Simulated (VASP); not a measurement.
# Ir in VASP: single point with PBEsol+D4

Aim: the single point of Ir with PBEsol+D4.

Program: VASP 6.6.1. These are calculated values, not measurements. Logs are shortened: lines on timing, memory, paths and dates and some standing lists are left out, and cuts for length are marked.

### 1 The cell of the first run

The cell holds a slab with vacuum, 12 atoms: a = 5.413 Å, b = 5.413 Å, c = 32.422 Å, α = 90.00°, β = 90.00°, γ = 120.00°.

### 2 Single point, PBEsol+D4

File INCAR:

```
PREC     = Accurate       # precision mode
ENCUT    = 400            # plane-wave cutoff, eV
EDIFF    = 1E-6           # SCF threshold, eV
ISMEAR   = 1              # smearing method
SIGMA    = 0.1            # smearing width, eV
LREAL    = F              # projectors in reciprocal space
LASPH    = T              # aspherical terms in the spheres
NELM     = 120            # most SCF steps
ALGO     = Normal         # electronic algorithm
ISIF     = 2              # what is computed and relaxed
LWAVE    = F              # write WAVECAR
LCHARG   = F              # write CHGCAR
LDIPOL   = T            
IDIPOL   = 3            
DIPOL    = 0.5 0.5 0.406
GGA      = PS             # functional
IVDW     = 13             # dispersion correction
NBANDS   = 66             # bands
GGA_COMPAT= F            
NELMDL   = -8
```

File KPOINTS:

```
regular mesh
0
Gamma
  9 9 1
```

File POSCAR:

```
Ir
1.0
    0.0000000285      5.4129511797      0.0000000000
   -4.6877532453     -2.7064755652      0.0000000000
    0.0000000000      0.0000000000     32.4220952135
Ir
12
Direct
    0.0000000000      0.0000000000      0.3392748040
    1.0000000000      0.5000000000      0.3392748040
    0.5000000000      0.0000000000      0.3392748040
    0.5000000000      0.5000000000      0.3392748040
    0.3331504960      0.1659441451      0.4053405740
    0.3327936491      0.6668495040      0.4053405740
    0.8333333333      0.1666666667      0.4058761075
    0.8340558549      0.6672063509      0.4053405740
    0.6696848908      0.3345636187      0.4715510705
    0.6654363813      0.8351212720      0.4715510705
    0.1648787280      0.3303151092      0.4715510705
    0.1666666667      0.8333333333      0.4738883887
```

Potentials or basis: VASP PAW PBE potentials, release 64 (Ir).

Run with:

```bash
> cat potpaw_PBE.64/Ir/POTCAR > POTCAR
> mpirun -np 1 vasp_std > vasp.out
```

OUTCAR:

```text
PREC = Accurate
   ENCUT = 400
   EDIFF = 1E-6
   ISMEAR = 1
   LREAL = F
   LASPH = T
   NELM = 120
   ISIF = 2
   GGA = PS
   IVDW = 13
   NELMDL = -8

 ion  position               nearest neighbor table
   1  0.000  0.000  0.339-   8 2.65   5 2.65   7 2.67   4 2.71   4 2.71   3 2.71   3 2.71   2 2.71
                             2 2.71
   2  0.000  0.500  0.339-   6 2.65   8 2.65   7 2.67   3 2.71   3 2.71   4 2.71   4 2.71   1 2.71
                             1 2.71
   3  0.500  0.000  0.339-   5 2.65   6 2.65   7 2.67   2 2.71   2 2.71   1 2.71   1 2.71   4 2.71
                             4 2.71
   4  0.500  0.500  0.339-   8 2.65   5 2.65   6 2.65   1 2.71   1 2.71   2 2.71   2 2.71   3 2.71
                             3 2.71
   5  0.333  0.166  0.405-   3 2.65   1 2.65  11 2.65   4 2.65   9 2.66   8 2.70   6 2.70   7 2.71
                             7 2.71   8 2.71   6 2.71  12 2.71
   6  0.333  0.667  0.405-   2 2.65   3 2.65  10 2.65   4 2.65  11 2.66   8 2.70   5 2.70   7 2.71
                             7 2.71   8 2.71   5 2.71  12 2.71
   7  0.833  0.167  0.406-   9 2.64  10 2.64  11 2.64   3 2.67   2 2.67   1 2.67   5 2.71   6 2.71
                             8 2.71   8 2.71   6 2.71   5 2.71
   8  0.834  0.667  0.405-   1 2.65   2 2.65   9 2.65   4 2.65  10 2.66   5 2.70   6 2.70   7 2.71
                             7 2.71   5 2.71   6 2.71  12 2.71
   9  0.670  0.335  0.472-   7 2.64   8 2.65   5 2.66  11 2.69  10 2.69  12 2.70  12 2.72  11 2.72
                            10 2.72
  10  0.665  0.835  0.472-   7 2.64   6 2.65   8 2.66  11 2.69   9 2.69  12 2.70  12 2.72  11 2.72
                             9 2.72
  11  0.165  0.330  0.472-   7 2.64   5 2.65   6 2.66  10 2.69   9 2.69  12 2.70  12 2.72  10 2.72
                             9 2.72
  12  0.167  0.833  0.474-   9 2.70  10 2.70  11 2.70   6 2.71   8 2.71   5 2.71   9 2.72  10 2.72
                            11 2.72

  LATTYP: Found a hexagonal cell.
 ALAT       =     5.4129511797
 C/A-ratio  =     5.9897261470

  Lattice vectors:

 A1 = (   0.0000000285,   5.4129511797,   0.0000000000)
 A2 = (  -4.6877532453,  -2.7064755652,   0.0000000000)
 A3 = (   0.0000000000,   0.0000000000,  32.4220952135)

Analysis of symmetry for initial positions (statically):
=====================================================================
 Subroutine PRICEL returns:
 Original cell was already a primitive cell.

 Routine SETGRP: Setting up the symmetry group for a
 hexagonal supercell.

[... 148 lines left out ...]
   IMIX   =      4    mixing-type and parameters
     AMIX     =   0.40;   BMIX     =  1.00
     AMIX_MAG =   1.60;   BMIX_MAG =  1.00
  volume/ion in A,a.u.               =      68.56       462.65
  Fermi-wavevector in a.u.,A,eV,Ry     =   0.832024  1.572298  9.418834  0.692265
  Thomas-Fermi vector in A             =   1.945010
   LORBIT       =      0    0 simple, 1 ext, 2 COOP (PROOUT), +10 PAW based schemes
   GGA     = PS    functional components
   LHFCALC =     F    Hartree Fock is set to
   AEXX    =    0.0000 exact exchange contribution
   IVDW    =    13    specifies the selected vdW correction
   LEPSILON=     F    determine dielectric tensor
   LRPA    =     F    only Hartree local field effects (RPA)
 non-spin polarized calculation
 Methfessel and Paxton  Order N= 1 SIGMA  =   0.10
  energy-cutoff  :      400.00
  volume of cell :      822.70
 maximum number of plane-waves:     15003
   NGX = 17   NGY = 17   NGZ =105

 dipolmoment           0.000000      0.000000      0.000127 electrons x Angstroem

 number of electron     107.9999984 magnetization

 dipolmoment           0.000000      0.000000     -0.000502 electrons x Angstroem

 Free energy of the ion-electron system (eV)
  ---------------------------------------------------
  ext. energy  EPLUGINS =         0.00000000
  ---------------------------------------------------
  free energy    TOTEN  =      -109.23237819 eV

  energy without entropy =     -109.22447036  energy(sigma->0) =     -109.22974225

 E-fermi :  -2.2404     XC(G=0):  -3.4977

 val. band max:       -2.2411959976   @ k =   0.1111   0.0000   0.0000
 cond. band min:      -2.2271415448   @ k =   0.1111   0.0000   0.0000
 fundamental gap:      0.0140544528
 Fermi energy:        -2.2403965479

 k-point     1 :       0.0000    0.0000    0.0000
  band No.  band energies     occupation
      1     -12.7146      2.00000
      2     -10.5371      2.00000
      3     -10.2468      2.00000
      4     -10.0078      2.00000
      5     -10.0078      2.00000
      6      -9.9927      2.00000
[... 1024 lines left out ...]
     65      -1.7582     -0.00000
     66      -1.7318     -0.00000

------------------------ aborting loop because EDIFF is reached ----------------------------------------

 vacuum level on the upper side and lower side of the slab       (xc-potential included)        -0.006        -0.003

  DFT-D4 for vdW energy calculation

  Edisp (eV):   -4.24198

  FORCE on cell =-STRESS in cart. coord.  units (eV):
  Direction    XX          YY          ZZ          XY          YZ          ZX
  --------------------------------------------------------------------------------------
  -------------------------------------------------------------------------------------
  Total     -16.55512   -16.55512    -1.19027    -0.00000     0.00000     0.00000
  in kB     -32.24058   -32.24058    -2.31801    -0.00000     0.00000     0.00000
  external pressure =      -22.27 kB  Pullay stress =        0.00 kB

 VOLUME and BASIS-vectors are now :
 -----------------------------------------------------------------------------
  energy-cutoff  :      400.00
  volume of cell :      822.70
      direct lattice vectors                 reciprocal lattice vectors
     0.000000029  5.412951180  0.000000000    -0.106660904  0.184742106  0.000000000
    -4.687753245 -2.706475565  0.000000000    -0.213321809  0.000000001  0.000000000
     0.000000000  0.000000000 32.422095214     0.000000000  0.000000000  0.030843164

 POSITION                                       TOTAL-FORCE (eV/Angst)
 -----------------------------------------------------------------------------------
      0.00000      0.00000     11.00000        -0.020598     -0.037420     -0.025803
     -2.34388     -1.35324     11.00000         0.042705      0.000872     -0.025803
      0.00000      2.70648     11.00000        -0.022108      0.036548     -0.025803
     -2.34388      1.35324     11.00000        -0.000000     -0.000000      0.084826
     -0.77791      1.35420     13.14199         0.006927      0.006077      0.268564
     -3.12603     -0.00342     13.14199         0.001799     -0.009037      0.268564
     -0.78129      4.05971     13.15935        -0.000000      0.000000     -0.292126
     -3.12770      2.70893     13.14199        -0.008726      0.002961      0.268564
     -1.56835      2.71948     15.28867         0.007758     -0.175929      0.124631
     -3.91484      1.34174     15.28867         0.148480      0.094683      0.124631
     -1.54844     -0.00151     15.28867        -0.156238      0.081245      0.124631
     -3.90646     -1.35324     15.36445         0.000000      0.000000     -0.894876
 -----------------------------------------------------------------------------------
    total drift:                                0.000000      0.000000     -0.000256

  FREE ENERGIE OF THE ION-ELECTRON SYSTEM (eV)
  ---------------------------------------------------
  free  energy   TOTEN  =      -113.4743546705 eV

  energy  without entropy=     -113.4664468360  energy(sigma->0) =     -113.47171873

 vacuum level on the upper side and lower side of the slab         3.233         3.237
```

OSZICAR:

```text
N       E                     dE             d eps       ncg     rms          rms(c)
DAV:   1     0.853536798708E+03    0.85354E+03   -0.35042E+04  1980   0.106E+03
DAV:   2    -0.124932185728E+02   -0.86603E+03   -0.78663E+03  2250   0.350E+02
DAV:   3    -0.110168390581E+03   -0.97675E+02   -0.91383E+02  2568   0.110E+02
[... 27 lines left out ...]
DAV:  31    -0.109232371951E+03   -0.41290E-05   -0.14778E-07  1088   0.224E-03    0.102E-03
DAV:  32    -0.109232374630E+03   -0.26792E-05   -0.90953E-08  1072   0.118E-03    0.505E-04
DAV:  33    -0.109232376475E+03   -0.18446E-05   -0.68905E-08  1068   0.822E-04    0.678E-04
DAV:  34    -0.109232377737E+03   -0.12616E-05   -0.38422E-08  1056   0.689E-04    0.429E-04
DAV:  35    -0.109232378194E+03   -0.45725E-06   -0.22395E-08  1056   0.454E-04
   1 F= -.11347435E+03 E0= -.11347172E+03  d E =-.790783E-02
```

It took 41 min on 1 thread of Intel Xeon 6975P-C (Granite Rapids), shared host; peak memory 0.78 GiB.

What came out:

```yaml
Free_energy: -113.4744 eV
Largest_force: 0.895 eV/Å
Band_gap_on_the_k_mesh: zero (bands 54 and 55 overlap by 1.14 eV)
Dispersion_energy_per_atom: -0.353 eV
```

Forces on the atoms (eV/Å):
```
Ir  -0.021 -0.037 -0.026
Ir   0.043  0.001 -0.026
Ir  -0.022  0.037 -0.026
Ir   0.000  0.000  0.085
Ir   0.007  0.006  0.269
Ir   0.002 -0.009  0.269
Ir   0.000  0.000 -0.292
Ir  -0.009  0.003  0.269
Ir   0.008 -0.176  0.125
Ir   0.148  0.095  0.125
Ir  -0.156  0.081  0.125
Ir   0.000  0.000 -0.895
```

Caveat: the PAW data sets were made with another functional, which shifts forces and pressure a little; spin-orbit coupling is left out, which moves the levels of the heavy elements.
